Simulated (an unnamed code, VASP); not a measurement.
# Ca3Ge in VASP and in the unnamed code

```xyz
4
Lattice="3.7450 0.0000 0.0000 0.0000 3.7450 0.0000 0.0000 0.0000 9.3622" Properties=species:S:1:pos:R:3 pbc="T T T"
Ca    0.0000    0.0000    3.0111
Ca    1.8725    1.8725    0.0000
Ca    0.0000    0.0000    6.3511
Ge    1.8725    1.8725    4.6811
```

Alike in both runs: functional PBE; k mesh 6 × 6 × 2; occupations gaussian, width 0.1 eV; no spin polarisation.

The unnamed code relaxed the structure, and its values are those at the end. VASP's run is a single point on that final structure, the one shown.

|  | VASP | unnamed code |
| --- | --- | --- |
| version | VASP 6.6.1 | unnamed code |
| potentials or method | VASP PAW PBE potentials, release 64 (Ca_sv, Ge_d) | scalar-relativistic, plane waves, PAW |
| plane-wave cutoff (eV) | 520 | 420 |
| valence electrons in the cell | 44 | 44 |

The unnamed code gave:

- gap on the k mesh at the Fermi level (eV): none
- pressure (GPa): 0.0
- rms of the force components (eV/Å): 0.012

Question: Which values does VASP return?

Answer: gap on the k mesh at the Fermi level (eV): none; pressure (GPa): -0.1; rms of the force components (eV/Å): 0.006.

A gap of «none» marks a metal or a gap that the smearing closes.

How long it took:

|  | VASP | unnamed code |
| --- | --- | --- |
| wall time | not given | 23 s |
| run on | 1 core | 1 thread |
| processor | virtual AMD Turin | Arm Neoverse N1 |
| launch command | `mpirun -np 1 vasp_std > vasp.out` | `dft run input.yaml --threads 1 --pin off --max-ram 2048MiB --backend cpu --events-out ev --progress --plain --runs-dir out` |

Each time is that of a single run on a host shared with other jobs, which can slow it. The unnamed code's time covers its whole relaxation, of 3 steps. The unnamed code was a development build. These times show the scale of the cost.
